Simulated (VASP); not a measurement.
Wanted: the native input for a VASP 6.6.1 run.

```yaml
Task: single point
Functional: PBE
Potentials_or_basis: VASP PAW PBE potentials, release 64 (Si, C)
Cutoff: 600 eV
k_mesh: 4 × 4 × 3
Occupations: gaussian, width 0.2 eV
Spin: no spin polarisation
Dipole_correction: no
Further_INCAR_settings: ALGO = Normal; EDIFF = 1e-06; NBANDS = 23
```

The structure of Si4C3 lies in POSCAR:

```
Si4C3
1.0
    6.0729210869     -0.0000000039      0.0000000000
   -3.0364605401      5.2593039384      0.0000000000
    0.0000000000      0.0000000000      3.4929658715
Si C
4 3
Direct
    0.5000000000      0.0000000000      0.0000000000
    0.0000000000      0.5000000000      0.0000000000
    0.5000000000      0.5000000000      0.0000000000
    0.0000000000      0.0000000000      0.5000000000
    0.3333333333      0.6666666667      0.0000000000
    0.6666666667      0.3333333333      0.0000000000
    0.0000000000      0.0000000000      0.0000000000
```

The cell was generated, and may not be a known phase.

These files were run (other wordings do the same):

INCAR

```
SYSTEM = Si4C3
PREC = Accurate
ENCUT = 600
EDIFF = 1E-6
ISMEAR = 0
SIGMA = 0.2
LREAL = .FALSE.
LASPH = .TRUE.
NELM = 120
ALGO = Normal
ISIF = 2
LWAVE = .FALSE.
LCHARG = .FALSE.
GGA = PE
NBANDS = 23
GGA_COMPAT = .FALSE.
```

KPOINTS

```
Automatic mesh
0
G
  4 4 3
  0 0 0
```

Potentials or basis: VASP PAW PBE potentials, release 64 (Si, C).

Launch:

```sh
$ cat potpaw_PBE.64/Si/POTCAR potpaw_PBE.64/C/POTCAR > POTCAR
$ mpirun -np 1 vasp_std > vasp.out
```

It gave:

```yaml
Pressure: 0.0 GPa
Band_gap_on_the_k_mesh: zero (bands 14 and 15 overlap by 0.78 eV)
```

Caveat: the k points lie up to 0.60 Å⁻¹ apart, too coarse for converged energies and pressures of a metal; semilocal functionals underestimate gaps, and a narrow one can read as zero.

Wall time 32 s on 1 thread of Intel(R) Xeon(R) Processor (Emerald Rapids), with other jobs on the host, peak memory 0.24 GiB.
